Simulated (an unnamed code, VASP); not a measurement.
**MnCl3F in VASP and in the unnamed code**

Contents of POSCAR:

```
MnCl3F
1.0
    3.2215280700      5.5798465200      0.0000000000
   -3.2215280700      5.5798465200      0.0000000000
    0.0000000000      0.0000000000      5.3690644500
Cl F Mn
6 2 2
Direct
    0.1590000000      0.1590000000      0.2500000000
    0.8410000000      0.3180000000      0.7500000000
    0.6820000000      0.1590000000      0.2500000000
    0.8410000000      0.8410000000      0.7500000000
    0.1590000000      0.6820000000      0.2500000000
    0.3180000000      0.8410000000      0.7500000000
    0.3333000000      0.3334000000      0.7500000000
    0.6666000000      0.6667000000      0.2500000000
    0.0000000000      0.0000000000      0.0000000000
    0.0000000000      0.0000000000      0.5000000000
```

The input INCAR.step1:

```
SYSTEM = MnCl3F
PREC = Accurate
ENCUT = 520
ISMEAR = -5
SIGMA = 0.1
LREAL = .False.
LASPH = .True.
NELM = 100
LMAXMIX = 4
NBANDS = 52
GGA = PE
ALGO = Normal
EDIFF = 1E-4
LWAVE = .True.
LCHARG = .False.
```

File INCAR.step2:

```
SYSTEM = MnCl3F
PREC = Accurate
ENCUT = 520
EDIFF = 1E-6
ISMEAR = -5
SIGMA = 0.1
LREAL = .False.
LASPH = .True.
NELM = 100
ALGO = Normal
ISIF = 2
LWAVE = .False.
LCHARG = .False.
LMAXMIX = 4
METAGGA = R2SCAN
LMIXTAU = .True.
LORBIT = 11
NBANDS = 52
ISTART = 1
```

The input KPOINTS:

```
regular mesh
0
Gamma
  5 5 5
  0 0 0
```

Input for the unnamed code:

```yaml
crystal:
  lattice:
    - [3.22152807, 5.57984652, 0.0]
    - [-3.22152807, 5.57984652, 0.0]
    - [0.0, 0.0, 5.36906445]
  atoms:
    - { symbol: Cl, position: [0.159, 0.159, 0.25] }
    - { symbol: Cl, position: [0.841, 0.318, 0.75] }
    - { symbol: Cl, position: [0.682, 0.159, 0.25] }
    - { symbol: Cl, position: [0.841, 0.841, 0.75] }
    - { symbol: Cl, position: [0.159, 0.682, 0.25] }
    - { symbol: Cl, position: [0.318, 0.841, 0.75] }
    - { symbol: F, position: [0.3333, 0.3334, 0.75] }
    - { symbol: F, position: [0.6666, 0.6667, 0.25] }
    - { symbol: Mn, position: [0.0, 0.0, 0.0] }
    - { symbol: Mn, position: [0.0, 0.0, 0.5] }
  symmetry: { tolerance: 0.0003 }
kpoints:
  mp_grid: { grid: [5, 5, 5], shift: [0, 0, 0] }
  band_path:
    path:
      - [0.0, 0.0, 0.0]
      - [0.49999996, -1.7e-07, 0.0]
      - [0.6666665, 0.33333308, 0.0]
      - [0.0, 0.0, 0.0]
      - [0.0, 0.0, 0.5]
      - [0.49999996, -1.7e-07, 0.5]
      - [0.6666665, 0.33333308, 0.5]
      - [0.0, 0.0, 0.5]
      - [0.49999996, -1.7e-07, 0.5]
      - [0.49999996, -1.7e-07, 0.0]
      - [0.6666665, 0.33333308, 0.5]
    npoints: 6
magnetization:
  spin_polarized: false
scf:
  occupations: { method: tetrahedron }
  lower_state_search: "off"
  max_iter: 200
hamiltonian:
  pseudopotentials: { kind: paw }
  xc: r2scan
basis:
  ecutwfc: 500
  fft_grid_basis: typed
output:
  forces: true
  stress: true
  eigenvalues: true
  bader: true
  populations: true
  elf: true
  write_potential: true
  volumetric_format: npy
  dos:
    e_range: [-12, 8]
    de: 0.05
    projected: { site_lists: { Cl: [Cl], F: [F], Mn: [Mn] } }
checkpoint:
  read: saved_state
```

Alike in both runs: task single point; functional r2SCAN; k mesh 5 × 5 × 5; occupations tetrahedron; no spin polarisation.

|  | VASP | unnamed code |
| --- | --- | --- |
| version | VASP 6.6.1 | unnamed code |
| potentials or method | VASP PAW PBE potentials, release 64 (Cl, F, Mn_pv), cutoff 520 eV | PAW plane waves |
| valence electrons in the cell | 82 | 86 |

|  | VASP | unnamed code | unnamed code less VASP |
| --- | --- | --- | --- |
| pressure (GPa) | -1.3 | -1.0 | +0.29 |
| traceless stress, the component that is largest in VASP (GPa) | 0.73 | 0.72 | -0.008 |
| rms of the force components (eV/Å) | 0.011 | 0.001 | -0.0102 |

VASP's potentials were made for PBE, not for r2SCAN. Atom by atom the forces differ by 0.010 eV/Å (rms over components). VASP's potentials hold 82 valence electrons a cell and the unnamed code's 86, so a difference there can come from the potentials and not from the codes. The unnamed code's warnings: band table not solved further, product built on unsolved table, structure snapped to symmetry, tetrahedron derivatives may miss energy slope.
